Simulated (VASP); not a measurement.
# TiHSe2 in VASP: notebook

The runs below take TiHSe2 through single point, with PBE+D3(BJ).

Everything below comes from runs of VASP 6.6.1. Logs are shortened: lines on timing, memory, paths and dates and some standing lists are left out, and cuts for length are marked.

### 1 The cell of the first run

The cell holds a slab with vacuum, 4 atoms: a = 3.484 Å, b = 3.484 Å, c = 20.128 Å, α = 90.00°, β = 90.00°, γ = 120.00°.

### 2 Single point, PBE+D3(BJ), collinear spin

The input, INCAR:

```
SYSTEM = TiHSe2
PREC     = Accurate       ! precision mode
ENCUT    = 400            ! plane-wave cutoff, eV
EDIFF    = 1E-6           ! SCF threshold, eV
ISMEAR   = 0              ! smearing method
SIGMA    = 0.1            ! smearing width, eV
LREAL    = .FALSE.        ! projectors in reciprocal space
LASPH    = .TRUE.         ! aspherical terms in the spheres
NELM     = 200            ! most SCF steps
ALGO     = Normal         ! electronic algorithm
ISIF     = 2              ! what is computed and relaxed
LWAVE    = .FALSE.        ! write WAVECAR
LCHARG   = .FALSE.        ! write CHGCAR
ISPIN    = 2              ! spin polarisation
MAGMOM   = 0 0 0 1        ! initial moments
LORBIT   = 11             ! projections on sites
LMAXMIX  = 4              ! l up to which the mixer works
LDIPOL   = .TRUE.       
IDIPOL   = 3            
DIPOL    = 0.5 0.5 0.304
GGA      = PE             ! functional
IVDW     = 12             ! dispersion correction
NBANDS   = 24             ! bands
GGA_COMPAT= .FALSE.      
NELMDL   = -8
```

The input, KPOINTS:

```
Automatic mesh
0
G
  9 9 1
  0 0 0
```

The input, POSCAR:

```
TiHSe2
1.0
    3.4841060086      0.0000000000      0.0000000000
   -1.7420530043      3.0173243129      0.0000000000
    0.0000000000      0.0000000000     20.1284963018
Ti Se H
1 2 1
Direct
    0.0000000000      0.0000000000      0.2764363551
    0.3333333333      0.6666666667      0.3541494702
    0.6666666667      0.3333333333      0.1987232399
    0.6666666667      0.3333333333      0.3884292291
```

Potentials or basis: VASP PAW PBE potentials, release 64 (Ti_sv, Se, H).

On the command line:

```
cat potpaw_PBE.64/Ti_sv/POTCAR potpaw_PBE.64/Se/POTCAR potpaw_PBE.64/H/POTCAR > POTCAR
mpirun -np 1 vasp_std > vasp.out
```

OUTCAR:

```text
SYSTEM = TiHSe2
   PREC = Accurate
   ENCUT = 400
   EDIFF = 1E-6
   ISMEAR = 0
   LREAL = .FALSE.
   LASPH = .TRUE.
   NELM = 200
   ISIF = 2
   ISPIN = 2
   LORBIT = 11
   GGA = PE
   IVDW = 12
   NELMDL = -8
 IVDW          = 12

 ion  position               nearest neighbor table
   1  0.000  0.000  0.276-   2 2.55   2 2.55   2 2.55   3 2.55   3 2.55   3 2.55
   2  0.333  0.667  0.354-   1 2.55   1 2.55   1 2.55
   3  0.667  0.333  0.199-   1 2.55   1 2.55   1 2.55
   4  0.667  0.333  0.388-

  LATTYP: Found a hexagonal cell.
 ALAT       =     3.4841060086
 C/A-ratio  =     5.7772341749

  Lattice vectors:

 A1 = (   3.4841060086,   0.0000000000,   0.0000000000)
 A2 = (  -1.7420530043,   3.0173243129,   0.0000000000)
 A3 = (   0.0000000000,   0.0000000000,  20.1284963018)

Analysis of symmetry for initial positions (statically):
=====================================================================
 Subroutine PRICEL returns:
 Original cell was already a primitive cell.

 Routine SETGRP: Setting up the symmetry group for a
 hexagonal supercell.

 Subroutine GETGRP returns: Found  6 space group operations
 (whereof  6 operations were pure point group operations)
 out of a pool of 24 trial point group operations.

The static configuration has the point symmetry C_3v.

Analysis of symmetry for dynamics (positions and initial velocities):
=====================================================================
 Subroutine PRICEL returns:
 Original cell was already a primitive cell.

 Routine SETGRP: Setting up the symmetry group for a
 hexagonal supercell.

 Subroutine GETGRP returns: Found  6 space group operations
 (whereof  6 operations were pure point group operations)
 out of a pool of 24 trial point group operations.

The dynamic configuration has the point symmetry C_3v.

Analysis of structural, dynamic, and magnetic symmetry:
=====================================================================
 Subroutine PRICEL returns:
 Original cell was already a primitive cell.

 Routine SETGRP: Setting up the symmetry group for a
 hexagonal supercell.

 Subroutine GETGRP returns: Found  6 space group operations
 (whereof  6 operations were pure point group operations)
 out of a pool of 24 trial point group operations.

The overall configuration has the point symmetry C_3v.

 Subroutine INISYM returns: Found  6 space group operations
 (whereof  6 operations are pure point group operations),
 and found     1 'primitive' translations

----------------------------------------------------------------------------------------

                                     Primitive cell

  volume of cell :     211.6044

  direct lattice vectors                    reciprocal lattice vectors
     3.484106009  0.000000000  0.000000000     0.287017673  0.165709731  0.000000000
    -1.742053004  3.017324313  0.000000000     0.000000000  0.331419462  0.000000000
     0.000000000  0.000000000 20.128496302     0.000000000  0.000000000  0.049680810

  length of vectors
     3.484106009  3.484106009 20.128496302     0.331419462  0.331419462  0.049680810

  position of ions in fractional coordinates (direct lattice)
     0.000000000  0.000000000  0.276436355
     0.333333333  0.666666667  0.354149470
     0.666666667  0.333333333  0.198723240
     0.666666667  0.333333333  0.388429229

  ion indices of the primitive-cell ions
   primitive index   ion index
                 1           1
                 2           2
                 3           3
                 4           4

----------------------------------------------------------------------------------------

 KPOINTS: Automatic mesh

Automatic generation of k-mesh.
 Grid dimensions read from file:
 generate k-points for:    9    9    1

 Generating k-lattice:

  Cartesian coordinates                     Fractional coordinates (reciprocal lattice)
     0.031890853  0.018412192  0.000000000     0.111111111 -0.000000000  0.000000000
     0.000000000  0.036824385  0.000000000     0.000000000  0.111111111  0.000000000
     0.000000000  0.000000000  0.049680810     0.000000000  0.000000000  1.000000000

  Length of vectors
     0.036824385  0.036824385  0.049680810

  Shift w.r.t. Gamma in fractional coordinates (k-lattice)
     0.000000000  0.000000000  0.000000000

 Subroutine IBZKPT returns following result:
 ===========================================

 Found     12 irreducible k-points:

 Following reciprocal coordinates:
            Coordinates               Weight
  0.000000  0.000000  0.000000      1.000000
  0.111111  0.000000  0.000000      6.000000
  0.222222  0.000000  0.000000      6.000000
  0.333333  0.000000  0.000000      6.000000
  0.444444  0.000000  0.000000      6.000000
  0.111111  0.111111  0.000000      6.000000
  0.222222  0.111111  0.000000     12.000000
  0.333333  0.111111  0.000000     12.000000
  0.444444  0.111111  0.000000      6.000000
  0.222222  0.222222  0.000000      6.000000
  0.333333  0.222222  0.000000     12.000000
  0.333333  0.333333  0.000000      2.000000
   k-points           NKPTS =     12   k-points in BZ     NKDIM =     12   number of bands    NBANDS=     24
   number of dos      NEDOS =    301   number of ions     NIONS =      4
   total plane-waves  NPLWV =  80640
   dimension x,y,z NGX =    24 NGY =   24 NGZ =  140
   dimension x,y,z NGXF=    48 NGYF=   48 NGZF=  280
   ions per type =               1   2   1
   NGX,Y,Z   is equivalent  to a cutoff of  11.45, 11.45, 11.56 a.u.
   NGXF,Y,Z  is equivalent  to a cutoff of  22.90, 22.90, 23.13 a.u.
 SYSTEM =  TiHSe2
   PREC   = accura    normal or accurate (medium, high low for compatibility)
   ISTART =      0    job   : 0-new  1-cont  2-samecut
   ICHARG =      2    charge: 1-file 2-atom 10-const
   ISPIN  =      2    spin polarized calculation?
   LNONCOLLINEAR =      F non collinear calculations
   LSORBIT =      F    spin-orbit coupling
   LASPH  =      T    aspherical Exc in radial PAW
   ENCUT  =  400.0 eV  29.40 Ry    5.42 a.u.   5.68  5.68 32.82*2*pi/ulx,y,z
   NELM   =    200;   NELMIN=  2; NELMDL= -8     # of ELM steps
   EDIFF  = 0.1E-05   stopping-criterion for ELM
   LREAL  =      F    real-space projection
   EDIFFG = 0.1E-04   stopping-criterion for IOM
   NSW    =      0    number of steps for IOM
   IBRION =     -1    ionic relax: 0-MD 1-quasi-New 2-CG
   NFREE  =      0    steps in history (QN), initial steepest desc. (CG)
   ISIF   =      2    stress and relaxation
   ISYM   =      2    0-nonsym 1-usesym 2-fastsym
   POTIM  = 0.5000    time-step for ionic-motion
   TEBEG  =    0.0;   TEEND  =   0.0 temperature during run
   PSTRESS=    0.0 pullay stress
   NELECT =      25.0000    total number of electrons
   NUPDOWN=      -1.0000    fix difference up-down
   EMIN   =  10.00;   EMAX   =-10.00  energy-range for DOS
   EFERMI =   0.00;   METHOD = LEGACY
   ISMEAR =     0;   SIGMA  =   0.10  broadening in eV -4-tet -1-fermi 0-gaus
   EFERMI_NEDOS =   21; number of points for ismear=-14 and -15
   IALGO  =     38    algorithm
   IMIX   =      4    mixing-type and parameters
     AMIX     =   0.40;   BMIX     =  1.00
     AMIX_MAG =   1.60;   BMIX_MAG =  1.00
  volume/ion in A,a.u.               =      52.90       356.99
  Fermi-wavevector in a.u.,A,eV,Ry     =   0.803304  1.518024  8.779803  0.645297
  Thomas-Fermi vector in A             =   1.911146
   LORBIT       =     11    0 simple, 1 ext, 2 COOP (PROOUT), +10 PAW based schemes
   GGA     = PE    functional components
   LHFCALC =     F    Hartree Fock is set to
   AEXX    =    0.0000 exact exchange contribution
   IVDW    =    12    specifies the selected vdW correction
   LEPSILON=     F    determine dielectric tensor
   LRPA    =     F    only Hartree local field effects (RPA)
 spin polarized calculation
 Gauss-broadening in eV      SIGMA  =   0.10
  energy-cutoff  :      400.00
  volume of cell :      211.60
 maximum number of plane-waves:      3868
 NGX is ok and might be reduce to    24
   NGX = 11   NGY = 11   NGZ = 65

 dipolmoment           0.000000      0.000000      0.000017 electrons x Angstroem

 number of electron      24.9999995 magnetization       0.9067461

 dipolmoment           0.000000      0.000000     -0.032079 electrons x Angstroem

 Free energy of the ion-electron system (eV)
  ---------------------------------------------------
  ext. energy  EPLUGINS =         0.00000000
  ---------------------------------------------------
  free energy    TOTEN  =       -19.49457629 eV

  energy without entropy =      -19.48435960  energy(sigma->0) =      -19.48946794

 E-fermi :  -1.6467     XC(G=0):  -3.7041

 val. band max:       -1.6497250762   @ k =   0.0000   0.0000   0.0000
 cond. band min:      -1.6390319933   @ k =   0.0000   0.0000   0.0000
 fundamental gap:      0.0106930829
 Fermi energy:        -1.6467013281

 spin component 1

 k-point     1 :       0.0000    0.0000    0.0000
  band No.  band energies     occupation
      1     -59.3380      1.00000
      2     -35.6211      1.00000
      3     -35.5801      1.00000
      4     -35.5801      1.00000
      5     -16.4746      1.00000
      6     -14.8973      1.00000
[... 16 lines left out ...]
     23       4.7696      0.00000
     24       5.6656      0.00000

 k-point     2 :       0.1111    0.0000    0.0000
  band No.  band energies     occupation
      1     -59.3369      1.00000
      2     -35.6184      1.00000
      3     -35.5925      1.00000
      4     -35.5829      1.00000
      5     -16.3365      1.00000
      6     -14.8079      1.00000
[... 262 lines left out ...]
 k-point    12 :       0.3333    0.3333    0.0000
  band No.  band energies     occupation
      1     -59.3272      1.00000
      2     -35.6531      1.00000
      3     -35.6522      1.00000
      4     -35.5948      1.00000
      5     -14.7574      1.00000
      6     -13.8091      1.00000
[... 16 lines left out ...]
     23       7.4835      0.00000
     24       7.5434      0.00000
 Fermi energy:        -1.6467013281

 spin component 2

 k-point     1 :       0.0000    0.0000    0.0000
  band No.  band energies     occupation
      1     -58.8287      1.00000
      2     -35.0824      1.00000
      3     -35.0811      1.00000
      4     -35.0811      1.00000
      5     -16.4048      1.00000
      6     -14.9077      1.00000
[... 16 lines left out ...]
     23       4.8587      0.00000
     24       5.8819      0.00000

 k-point     2 :       0.1111    0.0000    0.0000
  band No.  band energies     occupation
      1     -58.8276      1.00000
      2     -35.0937      1.00000
      3     -35.0839      1.00000
      4     -35.0795      1.00000
      5     -16.2703      1.00000
      6     -14.8201      1.00000
[... 262 lines left out ...]
 k-point    12 :       0.3333    0.3333    0.0000
  band No.  band energies     occupation
      1     -58.8177      1.00000
      2     -35.1552      1.00000
      3     -35.1547      1.00000
      4     -35.0549      1.00000
      5     -14.7697      1.00000
      6     -13.8378      1.00000
[... 16 lines left out ...]
     23       7.5948      0.00000
     24       7.7561      0.00000

------------------------ aborting loop because EDIFF is reached ----------------------------------------

 vacuum level on the upper side and lower side of the slab       (xc-potential included)        -0.324         0.268

 Edisp (eV)   -1.04599

 E8    (eV) :    -0.4646

  FORCE on cell =-STRESS in cart. coord.  units (eV):
  Direction    XX          YY          ZZ          XY          YZ          ZX
  --------------------------------------------------------------------------------------
  -------------------------------------------------------------------------------------
  Total       0.05271     0.05271     2.10200     0.00000     0.00000     0.00000
  in kB       0.39913     0.39913    15.91542     0.00000     0.00000     0.00000
  external pressure =        5.57 kB  Pullay stress =        0.00 kB

 VOLUME and BASIS-vectors are now :
 -----------------------------------------------------------------------------
  energy-cutoff  :      400.00
  volume of cell :      211.60
      direct lattice vectors                 reciprocal lattice vectors
     3.484106009  0.000000000  0.000000000     0.287017673  0.165709731  0.000000000
    -1.742053004  3.017324313  0.000000000     0.000000000  0.331419462  0.000000000
     0.000000000  0.000000000 20.128496302     0.000000000  0.000000000  0.049680810

 POSITION                                       TOTAL-FORCE (eV/Angst)
 -----------------------------------------------------------------------------------
      0.00000      0.00000      5.56425        -0.000000      0.000000     -1.874168
     -0.00000      2.01155      7.12850         0.000000     -0.000000      1.398429
      1.74205      1.00577      4.00000         0.000000      0.000000      0.266562
      1.74205      1.00577      7.81850        -0.000000      0.000000      0.209177
 -----------------------------------------------------------------------------------
    total drift:                               -0.000000     -0.000000      0.000013

  FREE ENERGIE OF THE ION-ELECTRON SYSTEM (eV)
  ---------------------------------------------------
  free  energy   TOTEN  =       -20.5405668285 eV

  energy  without entropy=      -20.5303501377  energy(sigma->0) =      -20.53545848

 vacuum level on the upper side and lower side of the slab         2.915         3.467

 total charge

# of ion       s       p       d       tot
------------------------------------------
    1        2.176   6.149   1.913  10.238
    2        1.472   2.359   0.055   3.885
    3        1.474   2.354   0.036   3.863
    4        0.390   0.013   0.000   0.402
--------------------------------------------------
tot          5.512  10.873   2.005  18.390

 magnetization (x)

# of ion       s       p       d       tot
------------------------------------------
    1        0.009   0.011   0.511   0.531
    2        0.008  -0.055   0.021  -0.027
    3       -0.001  -0.036   0.005  -0.032
    4        0.140   0.001   0.000   0.141
--------------------------------------------------
tot          0.157  -0.080   0.537   0.614
```

Run time: 4.8 min. Hardware: 1 thread of Intel Xeon 8259CL, shared host; peak memory 0.37 GiB.

What came out:

```yaml
Free_energy: -20.5406 eV
Largest_force: 1.874 eV/Å
Net_moment: 0.91 μB per cell
Site_moments: Ti +0.53; Se -0.03; H +0.14 μB
Valence_electrons_inside_the_program's_atomic_spheres: Ti 10.24; Se 3.88, 3.86; H 0.40
Dispersion_energy_per_atom: -0.261 eV
```

Forces in eV/Å, atoms in the order of the input:
```
Ti   0.000  0.000 -1.874
Se   0.000  0.000  1.398
Se   0.000  0.000  0.267
H    0.000  0.000  0.209
```

Levels at points of the mesh, in eV from the Fermi level:
Spin up:
```
           k point  band 11  band 12  band 13  band 14  band 15  band 16
(0.00, 0.00, 0.00)     0.01     0.01     0.16     0.16     0.22     0.87
```
Spin down:
```tsv
k point	band 8	band 9	band 10	band 11	band 12	band 13	band 14	band 15	band 16	band 17
(0.00, 0.00, 0.00)	-2.51	-2.41	-2.41	0.00	0.00	0.70	0.70	0.76	1.61	3.34
```

### 3 Single point, PBE+D3(BJ), collinear spin

The input, INCAR:

```
SYSTEM = TiHSe2
  PREC = Accurate
  ENCUT = 400
  EDIFF = 1E-6
  ISMEAR = 0
  SIGMA = 0.1
  LREAL = .False.
  LASPH = .True.
  NELM = 200
  ALGO = Normal
  ISIF = 2
  LWAVE = .False.
  LCHARG = .True.
  ISPIN = 2
  MAGMOM = 0 0 0 1
  LORBIT = 11
  LMAXMIX = 4
  LDIPOL = .True.
  IDIPOL = 3
  DIPOL = 0.5 0.5 0.317
  GGA = PE
  IVDW = 12
  LELF = .True.
  LVHAR = .True.
  LVACPOTAV = .True.
  NBANDS = 24
  GGA_COMPAT = .False.
  NELMDL = -8
```

The input, KPOINTS:

```
Automatic mesh
0
Gamma
  9 9 1
  0 0 0
```

Edit POSCAR of step 2 so:

```diff
@@ -11,2 +11,2 @@
     0.6666666667      0.3333333333      0.1987232399
-    0.6666666667      0.3333333333      0.3884292291
+    0.6666666667      0.3333333333      0.4371164229
```

Potentials or basis: VASP PAW PBE potentials, release 64 (Ti_sv, Se, H).

On the command line:

```
cat potpaw_PBE.64/Ti_sv/POTCAR potpaw_PBE.64/Se/POTCAR potpaw_PBE.64/H/POTCAR > POTCAR
mpirun -np 1 vasp_std > vasp.out
```

Run time: 5.5 min. Hardware: 1 thread of Intel Xeon 8259CL, shared host; peak memory 0.37 GiB.

Results (log left out):

```yaml
Free_energy: -20.4099 eV
Largest_force: 0.301 eV/Å
Band_gap_on_the_k_mesh: zero (filled and empty bands overlap)
Net_moment: 1.00 μB per cell
Site_moments: Ti +0.17; Se -0.00, +0.01; H +0.32 μB
Valence_electrons_inside_the_program's_atomic_spheres: Ti 10.19; Se 3.86, 3.87; H 0.38
Dispersion_energy_per_atom: -0.258 eV
```

Forces on the atoms (eV/Å):
```
Ti   0.000  0.000 -0.115
Se   0.000  0.000  0.301
Se   0.000  0.000  0.013
H    0.000  0.000 -0.199
```

Levels at points of the mesh, in eV from the Fermi level:
Spin up:
```
           k point  band 10  band 11  band 12  band 13  band 14  band 15  band 16  band 17
(0.00, 0.00, 0.00)    -2.10    -0.22     0.52     0.52     0.59     0.59     1.16     3.57
```
Spin down:
| k point | band 8 | band 9 | band 10 | band 11 | band 12 | band 13 | band 14 | band 15 | band 16 | band 17 |
| --- | --- | --- | --- | --- | --- | --- | --- | --- | --- | --- |
| (0.00, 0.00, 0.00) | -2.03 | -2.03 | -2.02 | 0.58 | 0.58 | 0.66 | 0.66 | 0.69 | 2.42 | 3.63 |
